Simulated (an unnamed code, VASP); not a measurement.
## Two plane-wave programs on CsH

```
Cs H
1.0
     0.00000    3.18800    3.18800
     3.18800    0.00000    3.18800
     3.18800    3.18800    0.00000
Cs H
1 1
Cartesian
  0.0000 0.0000 -0.5000
  3.1880 3.1880 3.1880
```

Change from the starting cell: all Cs atoms moved -0.500 Å, as atom 1 along Cartesian [0 0 1].

Alike in both runs: task single point; functional LDA; k mesh 8 × 8 × 8; occupations gaussian, width 0.05 eV; no spin polarisation.

|  | VASP | unnamed code |
| --- | --- | --- |
| version | VASP 6.6.1 | unnamed code |
| potentials or method | VASP PAW LDA potentials, release 64 (Cs_sv, H) | scalar-relativistic, plane waves, PAW |
| plane-wave cutoff (eV) | 520 | 420 |
| valence electrons in the cell | 10 | 10 |

|  | VASP | unnamed code | unnamed code less VASP |
| --- | --- | --- | --- |
| gap on the k mesh at the Fermi level (eV) | 2.14 | 2.16 | +0.014 |
| least direct gap on the mesh (eV) | 2.14 | 2.16 | +0.014 |
| pressure (GPa) | -0.6 | -0.7 | -0.02 |
| traceless stress, the component that is largest in VASP (GPa) | 1.69 | 1.65 | -0.038 |
| rms of the force components (eV/Å) | 0.235 | 0.230 | -0.0046 |

LDA's correlation is that of Perdew and Zunger in VASP and of Perdew and Wang (1992) in the unnamed code. Atom by atom the forces differ by 0.005 eV/Å (rms over components).

Spin-orbit coupling is off throughout.

Time and hardware:

- unnamed code: 2.5 s of wall time on 1 thread of a virtual AMD Turin (Zen 5), started by `dft run input.yaml --threads 1 --pin off --max-ram 2560MiB --backend cpu --events-out ev --progress --plain --runs-dir out`.

Each time is that of a single run on a shared host, so it is rough. A time includes anything else that the run computed. The unnamed code was a development build. These times show the scale of the cost.
